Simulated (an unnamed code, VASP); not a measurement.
**LuH2 in VASP and in the unnamed code**

```
Lu H
1.0
     0.00000    2.48814    2.48814
     2.48814    0.00000    2.48814
     2.48814    2.48814    0.00000
Lu H
1 2
Direct
  0.00000 0.00000 0.00000
  0.25000 0.25000 0.25000
  0.75000 0.75000 0.75000
```

Alike in both runs: functional r2SCAN; dispersion rVV10; k mesh 14 × 14 × 14; occupations gaussian, width 0.1 eV; no spin polarisation.

The unnamed code relaxed the structure, and its values are those at the end. VASP's run is a single point on that final structure, the one shown.

```csv
,VASP,unnamed code
version,VASP 6.6.1,unnamed code
potentials or method,"VASP PAW PBE potentials, release 64 (Lu, H)","scalar-relativistic, plane waves, PAW"
plane-wave cutoff (eV),520,500
valence electrons in the cell,27,27
```

|  | VASP | unnamed code | unnamed code less VASP |
| --- | --- | --- | --- |
| gap on the k mesh at the Fermi level (eV) | none | none | - |
| pressure (GPa) | 0.8 | 0.0 | -0.75 |

VASP's potentials were made for PBE, not for r2SCAN. A gap of «none» marks a metal or a gap that the smearing closes.

Spin-orbit coupling is off throughout.

How long it took:

|  | VASP | unnamed code |
| --- | --- | --- |
| wall time | not given | 28 s |
| run on | 1 core | 1 thread |
| processor | Intel Xeon Platinum 8259CL (Skylake/Cascade Lake) | Intel Xeon 6975P-C (Granite Rapids) |
| launch command | `mpirun -np 1 vasp_std > vasp.out` | `dft run input.yaml --threads 1 --pin off --max-ram 3072MiB --backend cpu --events-out ev --progress --plain --runs-dir out` |

Each run was timed once on a host shared with other jobs, which can slow it. The unnamed code's time covers its whole relaxation, of 5 steps. The unnamed code was a development build. These times show the scale of the cost.
